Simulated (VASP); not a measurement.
Runs of VASP 6.6.1 on W. The structure is that of space group Im-3m (No. 229), or close to it. The cells are those of the table. 

```tsv
cell	further INCAR settings	gap on the mesh (eV)	pressure (GPa)
a = 2.840 Å, angles 110.7°, 1 atom	ALGO = Fast; EDIFF = 1e-06; NBANDS = 13	none	(a)
a = 2.756 Å, angles 108.2°, 1 atom	ALGO = Fast; EDIFF = 1e-06; NBANDS = 13	none	-22.3
a = 2.792 Å, angles 110.1°, 1 atom	ALGO = Fast; EDIFF = 1e-07; NBANDS = 13	none	-15.9
a = 2.749 Å, angles 108.8°, 1 atom	ALGO = Fast; EDIFF = 1e-06; NBANDS = 13	none	(b)
a = 2.764 Å, angles 110.1°, 1 atom	ALGO = Fast; EDIFF = 1e-07; NBANDS = 13	none	-7.5
```

Alike in all rows: task single point; level LDA; potentials or basis VASP PAW LDA potentials, release 64 (W_sv); no spin polarisation; k mesh 20 × 20 × 20; cutoff (eV) 520; smearing gaussian 0.15 eV.

Q: Fill in the values left out.

A: (a) -22.1; (b) -16.0.

Caveats: the cell stands under tension; spin-orbit coupling is left out, which moves the levels of the heavy elements.

A k mesh can miss the band edges, and the runs leave out spin-orbit coupling on W.

A gap of «none» marks levels without a gap at the run's occupations.

Time and hardware: 5 timed runs behind this (LDA single point) needed 65 s to 1.9 min of wall time each (median 1.8 min), on one MPI rank of AMD EPYC 9R45 (Zen 5). Launch command: `mpirun -np 1 vasp_std > vasp.out`. The hosts were shared with other jobs.
